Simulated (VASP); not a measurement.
# InSb (Imm2) in VASP: single point with LDA

Aim: the single point of InSb with LDA.

Program: VASP 6.6.1. These are calculated values, not measurements. Logs are shortened: lines on timing, memory, paths and dates and some standing lists are left out, and cuts for length are marked.

### 1 The cell of the first run

Symmetry: Imm2, No. 44, orthorhombic system. The conventional cell has a = 4.547 Å, b = 4.574 Å, c = 6.430 Å, α = 90.00°, β = 90.00°, γ = 90.00°. Within 3.7 Å of In (site symmetry mm2) lie 4 Sb at 2.79 Å. Sb (site symmetry mm2) has 4 In at 2.79 Å within 3.7 Å.

### 2 Single point, LDA

INCAR reads:

```
SYSTEM = InSb
PREC = Accurate ; ENCUT = 500
EDIFF = 1E-6 ; ISMEAR = 0
SIGMA = 0.1 ; LREAL = .False.
LASPH = .True. ; NELM = 120
ALGO = Normal ; ISIF = 2
LWAVE = .False. ; LCHARG = .True.
GGA = CA ; LELF = .True.
LVHAR = .True. ; NBANDS = 26
GGA_COMPAT = .False.
```

KPOINTS reads:

```
Automatic mesh
0
Gamma
  10 8 10
  0 0 0
```

POSCAR reads:

```
InSb
1.0
    4.5465033448      0.0000000000      0.0000000000
    0.0000000000      6.4297266917      0.0000000000
    0.0000000000      0.0000000000      4.5735483653
In Sb
2 2
Direct
    0.0000000000      0.0004703890      0.0000000000
    0.5000000000      0.5004703890      0.5000000000
    0.0000000000      0.2495296110      0.5000000000
    0.5000000000      0.7495296110      0.0000000000
```

Potentials or basis: VASP PAW LDA potentials, release 64 (In_d, Sb).

On the command line:

```sh
$ cat potpaw_LDA.64/In_d/POTCAR potpaw_LDA.64/Sb/POTCAR > POTCAR
$ mpirun -np 1 vasp_std > vasp.out
```

OUTCAR:

```text
SYSTEM = InSb
   PREC = Accurate
   ENCUT = 500
   EDIFF = 1E-6
   ISMEAR = 0
   LREAL = .False.
   LASPH = .True.
   NELM = 120
   ISIF = 2
   GGA = CA

 ion  position               nearest neighbor table
   1  0.000  0.000  0.000-   4 2.79   4 2.79   3 2.79   3 2.79
   2  0.500  0.500  0.500-   3 2.79   3 2.79   4 2.79   4 2.79
   3  0.000  0.250  0.500-   2 2.79   2 2.79   1 2.79   1 2.79
   4  0.500  0.750  0.000-   1 2.79   1 2.79   2 2.79   2 2.79

  LATTYP: Found a simple orthorhombic cell.
 ALAT       =     4.5465033448
 B/A-ratio  =     1.0059485320
 C/A-ratio  =     1.4142135624

  Lattice vectors:

 A1 = (  -4.5465033448,   0.0000000000,   0.0000000000)
 A2 = (   0.0000000000,   0.0000000000,   4.5735483653)
 A3 = (   0.0000000000,   6.4297266917,   0.0000000000)

Analysis of symmetry for initial positions (statically):
=====================================================================
 Subroutine PRICEL returns following result:

  LATTYP: Found a body centered orthorhombic cell.
 ALAT       =     4.5465033448
 B/A-ratio  =     1.0059485320
 C/A-ratio  =     1.4142135624

  Lattice vectors:

 A1 = (   2.2732516724,   3.2148633458,   2.2867741826)
 A2 = (  -2.2732516724,   3.2148633458,  -2.2867741826)
 A3 = (  -2.2732516724,  -3.2148633458,   2.2867741826)

   2 primitive cells build up your supercell.

 Routine SETGRP: Setting up the symmetry group for a
 simple orthorhombic supercell.

 Subroutine GETGRP returns: Found  4 space group operations
 (whereof  4 operations were pure point group operations)
 out of a pool of  8 trial point group operations.

The static configuration has the point symmetry C_2v.

Analysis of symmetry for dynamics (positions and initial velocities):
=====================================================================
 Subroutine PRICEL returns following result:

  LATTYP: Found a body centered orthorhombic cell.
 ALAT       =     4.5465033448
 B/A-ratio  =     1.0059485320
 C/A-ratio  =     1.4142135624

  Lattice vectors:

 A1 = (   2.2732516724,   3.2148633458,   2.2867741826)
 A2 = (  -2.2732516724,   3.2148633458,  -2.2867741826)
 A3 = (  -2.2732516724,  -3.2148633458,   2.2867741826)

   2 primitive cells build up your supercell.

 Routine SETGRP: Setting up the symmetry group for a
 simple orthorhombic supercell.

 Subroutine GETGRP returns: Found  4 space group operations
 (whereof  4 operations were pure point group operations)
 out of a pool of  8 trial point group operations.

The dynamic configuration has the point symmetry C_2v.

 Subroutine INISYM returns: Found  4 space group operations
 (whereof  4 operations are pure point group operations),
 and found     2 'primitive' translations

----------------------------------------------------------------------------------------

                                     Primitive cell

  volume of cell :      66.8488

  direct lattice vectors                    reciprocal lattice vectors
     2.273251672  3.214863346  2.286774183     0.000000000  0.155527606  0.218648612
    -2.273251672  3.214863346 -2.286774183    -0.219949250  0.155527606  0.000000000
    -2.273251672 -3.214863346  2.286774183    -0.219949250  0.000000000  0.218648612

  length of vectors
     4.553279660  4.553279660  4.553279660     0.268320800  0.269381716  0.310136886

  position of ions in fractional coordinates (direct lattice)
     0.000470389  0.000470389  0.000000000
     0.749529611  0.249529611  0.500000000

  ion indices of the primitive-cell ions
   primitive index   ion index
                 1           1
                 2           3

----------------------------------------------------------------------------------------

 KPOINTS: Automatic mesh

Automatic generation of k-mesh.
 Grid dimensions read from file:
 generate k-points for:   10    8   10

 Generating k-lattice:

  Cartesian coordinates                     Fractional coordinates (reciprocal lattice)
     0.021994925  0.000000000  0.000000000     0.100000000  0.000000000  0.000000000
     0.000000000  0.019440951  0.000000000     0.000000000  0.125000000  0.000000000
     0.000000000  0.000000000  0.021864861     0.000000000  0.000000000  0.100000000

  Length of vectors
     0.021994925  0.019440951  0.021864861

  Shift w.r.t. Gamma in fractional coordinates (k-lattice)
     0.000000000  0.000000000  0.000000000

 Subroutine IBZKPT returns following result:
 ===========================================

 Found    180 irreducible k-points:

 Following reciprocal coordinates:
            Coordinates               Weight
  0.000000  0.000000  0.000000      1.000000
  0.100000  0.000000  0.000000      2.000000
  0.200000  0.000000  0.000000      2.000000
  0.300000  0.000000  0.000000      2.000000
  0.400000  0.000000  0.000000      2.000000
  0.500000  0.000000  0.000000      1.000000
[... 16 lines left out ...]
  0.400000  0.375000  0.000000      4.000000
  0.500000  0.375000  0.000000      2.000000
 [... further k-points ...]
   k-points           NKPTS =    180   k-points in BZ     NKDIM =    180   number of bands    NBANDS=     26
   number of dos      NEDOS =    301   number of ions     NIONS =      4
   total plane-waves  NPLWV =  62208
   dimension x,y,z NGX =    36 NGY =   48 NGZ =   36
   dimension x,y,z NGXF=    72 NGYF=   96 NGZF=   72
   ions per type =               2   2
   NGX,Y,Z   is equivalent  to a cutoff of  13.16, 12.41, 13.09 a.u.
   NGXF,Y,Z  is equivalent  to a cutoff of  26.33, 24.82, 26.17 a.u.
 SYSTEM =  InSb
   PREC   = accura    normal or accurate (medium, high low for compatibility)
   ISTART =      0    job   : 0-new  1-cont  2-samecut
   ICHARG =      2    charge: 1-file 2-atom 10-const
   ISPIN  =      1    spin polarized calculation?
   LNONCOLLINEAR =      F non collinear calculations
   LSORBIT =      F    spin-orbit coupling
   LASPH  =      T    aspherical Exc in radial PAW
   ENCUT  =  500.0 eV  36.75 Ry    6.06 a.u.   8.29 11.72  8.34*2*pi/ulx,y,z
   NELM   =    120;   NELMIN=  2; NELMDL= -5     # of ELM steps
   EDIFF  = 0.1E-05   stopping-criterion for ELM
   LREAL  =      F    real-space projection
   EDIFFG = 0.1E-04   stopping-criterion for IOM
   NSW    =      0    number of steps for IOM
   IBRION =     -1    ionic relax: 0-MD 1-quasi-New 2-CG
   NFREE  =      0    steps in history (QN), initial steepest desc. (CG)
   ISIF   =      2    stress and relaxation
   ISYM   =      2    0-nonsym 1-usesym 2-fastsym
   POTIM  = 0.5000    time-step for ionic-motion
   TEBEG  =    0.0;   TEEND  =   0.0 temperature during run
   PSTRESS=    0.0 pullay stress
   NELECT =      36.0000    total number of electrons
   NUPDOWN=      -1.0000    fix difference up-down
   EMIN   =  10.00;   EMAX   =-10.00  energy-range for DOS
   EFERMI =   0.00;   METHOD = LEGACY
   ISMEAR =     0;   SIGMA  =   0.10  broadening in eV -4-tet -1-fermi 0-gaus
   EFERMI_NEDOS =   21; number of points for ismear=-14 and -15
   IALGO  =     38    algorithm
   IMIX   =      4    mixing-type and parameters
     AMIX     =   0.40;   BMIX     =  1.00
     AMIX_MAG =   1.60;   BMIX_MAG =  1.00
  volume/ion in A,a.u.               =      33.42       225.56
  Fermi-wavevector in a.u.,A,eV,Ry     =   1.057145  1.997714 15.205267  1.117556
  Thomas-Fermi vector in A             =   2.192407
   LORBIT       =      0    0 simple, 1 ext, 2 COOP (PROOUT), +10 PAW based schemes
   GGA     = CA    functional components
   LHFCALC =     F    Hartree Fock is set to
   AEXX    =    0.0000 exact exchange contribution
   IVDW    =     0    specifies the selected vdW correction
   LEPSILON=     F    determine dielectric tensor
   LRPA    =     F    only Hartree local field effects (RPA)
 non-spin polarized calculation
 Gauss-broadening in eV      SIGMA  =   0.10
  energy-cutoff  :      500.00
  volume of cell :      133.70
 maximum number of plane-waves:      3416
 NGX is ok and might be reduce to    36
   NGX = 17   NGY = 23   NGZ = 17

 number of electron      36.0000011 magnetization

 Free energy of the ion-electron system (eV)
  ---------------------------------------------------
  ext. energy  EPLUGINS =         0.00000000
  ---------------------------------------------------
  free energy    TOTEN  =       -16.43249102 eV

  energy without entropy =      -16.43222351  energy(sigma->0) =      -16.43235726

 E-fermi :   5.1292     XC(G=0):  -9.0638

 val. band max:        5.0871650798   @ k =   0.0000   0.0000   0.0000
 cond. band min:       5.4982201533   @ k =   0.5000   0.5000   0.0000
 fundamental gap:      0.4110550735
 Fermi energy:         5.1291897051

 k-point     1 :       0.0000    0.0000    0.0000
  band No.  band energies     occupation
      1      -9.6127      2.00000
      2      -9.5240      2.00000
      3      -9.5237      2.00000
      4      -9.5232      2.00000
      5      -9.4764      2.00000
      6      -9.4753      2.00000
[... 18 lines left out ...]
     25      10.6266      0.00000
     26      13.2301      0.00000

 k-point     2 :       0.1000    0.0000    0.0000
  band No.  band energies     occupation
      1      -9.6104      2.00000
      2      -9.5280      2.00000
      3      -9.5224      2.00000
      4      -9.5211      2.00000
      5      -9.4788      2.00000
      6      -9.4763      2.00000
[... 18 lines left out ...]
     25      11.0209      0.00000
     26      12.5888      0.00000

 k-point     3 :       0.2000    0.0000    0.0000
  band No.  band energies     occupation
      1      -9.6044      2.00000
      2      -9.5385      2.00000
      3      -9.5188      2.00000
      4      -9.5154      2.00000
      5      -9.4845      2.00000
      6      -9.4796      2.00000
[... 572 lines left out ...]
 k-point    23 :       0.4000    0.3750    0.0000
  band No.  band energies     occupation
      1      -9.5809      2.00000
      2      -9.5723      2.00000
      3      -9.5049      2.00000
      4      -9.5047      2.00000
      5      -9.5014      2.00000
      6      -9.4994      2.00000
[... 18 lines left out ...]
     25      11.0433      0.00000
     26      11.3434      0.00000

 k-point    24 :       0.5000    0.3750    0.0000
  band No.  band energies     occupation
      1      -9.5782      2.00000
      2      -9.5782      2.00000
      3      -9.5025      2.00000
      4      -9.5025      2.00000
      5      -9.5024      2.00000
      6      -9.5024      2.00000
[... 18 lines left out ...]
     25      11.1933      0.00000
     26      11.1933      0.00000

 [... further k-points ...]

------------------------ aborting loop because EDIFF is reached ----------------------------------------

  FORCE on cell =-STRESS in cart. coord.  units (eV):
  Direction    XX          YY          ZZ          XY          YZ          ZX
  --------------------------------------------------------------------------------------
  -------------------------------------------------------------------------------------
  Total        0.3409543      0.2474132      0.0307641      0.0000000      0.0000000      0.0000000
  in kB        4.0858592      2.9649007      0.3686644      0.0000000      0.0000000      0.0000000
  external PRESSURE =       2.4731414 kB  Pullay stress =       0.0000000 kB

 VOLUME and BASIS-vectors are now :
 -----------------------------------------------------------------------------
  energy-cutoff  :      500.00
  volume of cell :      133.70
      direct lattice vectors                 reciprocal lattice vectors
     4.546503345  0.000000000  0.000000000     0.219949250  0.000000000  0.000000000
     0.000000000  6.429726692  0.000000000     0.000000000  0.155527606  0.000000000
     0.000000000  0.000000000  4.573548365     0.000000000  0.000000000  0.218648612

 POSITION                                       TOTAL-FORCE (eV/Angst)
 -----------------------------------------------------------------------------------
      0.00000      0.00302      0.00000        -0.000000      0.004739      0.000000
      2.27325      3.21789      2.28677         0.000000      0.004739      0.000000
      0.00000      1.60441      2.28677        -0.000000     -0.004739     -0.000000
      2.27325      4.81927      0.00000        -0.000000     -0.004739     -0.000000
 -----------------------------------------------------------------------------------
    total drift:                                0.000000     -0.000319      0.000000

  FREE ENERGIE OF THE ION-ELECTRON SYSTEM (eV)
  ---------------------------------------------------
  free  energy   TOTEN  =       -16.4324910179 eV

  energy  without entropy=      -16.4322235100  energy(sigma->0) =      -16.43235726
```

Wall time 7.1 min (1 thread of Oxide Virtual Turin-like, shared host); peak memory 0.54 GiB.

What came out:

* Free energy: -16.4325 eV
* Pressure: 0.2 GPa
* Largest force: 0.005 eV/Å
* Band gap on the k mesh: 0.01 eV

Forces on the atoms (eV/Å):
```
In   0.000  0.005  0.000
In   0.000  0.005  0.000
Sb   0.000 -0.005  0.000
Sb   0.000 -0.005  0.000
```

Levels at points of the mesh, in eV from the valence-band top:
| k point | band 14 | band 15 | band 16 | band 17 | band 18 | band 19 | band 20 | band 21 | band 22 | band 23 |
| --- | --- | --- | --- | --- | --- | --- | --- | --- | --- | --- |
| (0.00, 0.00, 0.00) | -2.38 | -2.33 | -0.28 | -0.04 | 0.00 | 0.01 | 1.17 | 1.25 | 2.88 | 2.89 |
| (0.50, 0.00, 0.00) | -5.04 | -2.84 | -2.84 | -1.14 | -1.14 | 1.92 | 1.92 | 4.37 | 4.37 | 4.47 |
| (0.00, 0.50, 0.00) | -3.76 | -1.52 | -1.52 | -1.47 | -1.47 | 1.45 | 1.45 | 2.45 | 2.45 | 5.28 |
| (0.50, 0.50, 0.00) | -5.76 | -1.08 | -1.08 | -1.04 | -1.04 | 0.42 | 0.42 | 3.74 | 3.74 | 3.76 |
| (0.00, 0.00, 0.50) | -5.05 | -2.85 | -2.85 | -1.10 | -1.10 | 1.99 | 1.99 | 4.40 | 4.40 | 4.49 |
| (0.50, 0.00, 0.50) | -6.06 | -2.34 | -2.34 | -2.34 | -2.34 | 1.22 | 1.22 | 1.24 | 1.24 | 8.12 |
| (0.00, 0.50, 0.50) | -5.77 | -1.04 | -1.04 | -1.04 | -1.04 | 0.47 | 0.47 | 3.77 | 3.77 | 3.77 |
| (0.50, 0.50, 0.50) | -5.95 | -2.97 | -2.97 | -2.84 | -2.84 | 3.50 | 3.50 | 3.92 | 3.92 | 4.19 |

Caveat: the smearing spreads over this small gap; semilocal functionals underestimate gaps, and a narrow one can read as zero; spin-orbit coupling is left out, which moves the levels of the heavy elements. A k mesh can miss the band edges.

The gap in the log of VASP goes by the Fermi energy; the results here count the filled bands.